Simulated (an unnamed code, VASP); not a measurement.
**Ti3Si in VASP and in the unnamed code**

```xyz
4
Lattice="0.0000 3.0531 3.0531 3.0531 0.0000 3.0531 3.0531 3.0531 0.0000" Properties=species:S:1:pos:R:3 pbc="T T T"
Ti    4.5797    4.5797    4.5797
Ti    1.5266    1.5266    1.5266
Ti    0.0000    0.0000    0.0000
Si    3.0531    3.0531    3.0531
```

Alike in both runs: functional BLYP; dispersion D3(BJ); k mesh 6 × 6 × 6; no spin polarisation.

The unnamed code relaxed the structure, and its values are those at the end. VASP's run is a single point on that final structure, the one shown.

```csv
,VASP,unnamed code
version,VASP 6.6.1,unnamed code
potentials or method,"VASP PAW PBE potentials, release 64 (Ti_sv, Si), cutoff 500 eV","plane waves, PAW"
occupations,"fermi-dirac, width 0.1 eV",fermi-dirac
valence electrons in the cell,40,40
```

|  | VASP | unnamed code | unnamed code less VASP |
| --- | --- | --- | --- |
| gap on the k mesh at the Fermi level (eV) | none | none | - |
| pressure (GPa) | 0.1 | 0.0 | -0.09 |

VASP's potentials were made for PBE, not for BLYP. A gap of «none» marks a metal or a gap that the smearing closes.

Run times:

|  | VASP | unnamed code |
| --- | --- | --- |
| wall time | not given | 8.7 s |
| run on | 1 core | 1 thread |
| processor | Intel Xeon 8481C | Arm Neoverse V2 |
| launch command | `mpirun -np 1 vasp_std > vasp.out` | not recorded |

Each time is that of a single run on a host shared with other jobs, which can slow it. The unnamed code's time covers its whole relaxation, of 6 steps. The unnamed code was a development build.
